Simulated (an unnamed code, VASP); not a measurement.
## One calculation of MgSe, two programs

```
CELL_PARAMETERS angstrom
0.00000 2.96731 2.96731
2.96731 0.00000 2.96731
2.96731 2.96731 0.00000
ATOMIC_POSITIONS crystal
Mg 0.00000 0.00000 0.00000
Se 0.25000 0.25000 0.25000
```

Alike in both runs: task single point; functional PBE; k mesh 6 × 6 × 6; no spin polarisation.

|  | VASP | unnamed code |
| --- | --- | --- |
| version | VASP 6.6.1 | unnamed code |
| potentials or method | VASP PAW PBE potentials, release 64 (Mg, Se) | plane waves, PAW |
| plane-wave cutoff (eV) | 600 | 420 |
| occupations | gaussian, width 0.01 eV | fixed |
| valence electrons in the cell | 8 | 26 |

```csv
,VASP,unnamed code,unnamed code less VASP
gap on the k mesh at the Fermi level (eV),2.67,2.67,+0.007
pressure (GPa),1.4,1.5,+0.04
```

VASP's potentials hold 8 valence electrons a cell and the unnamed code's 26, so a difference there can come from the potentials and not from the codes.

How long it took:

- unnamed code: 0.84 s of wall time on 2 threads of an Arm Neoverse V1, started by `dft run input.yaml --threads 2 --pin off --max-ram 2764MiB --backend cpu --events-out ev --progress --plain --runs-dir out`.

Each time is that of a single run on a host shared with other jobs, which can slow it. A time includes anything else that the run computed. The unnamed code was a development build.
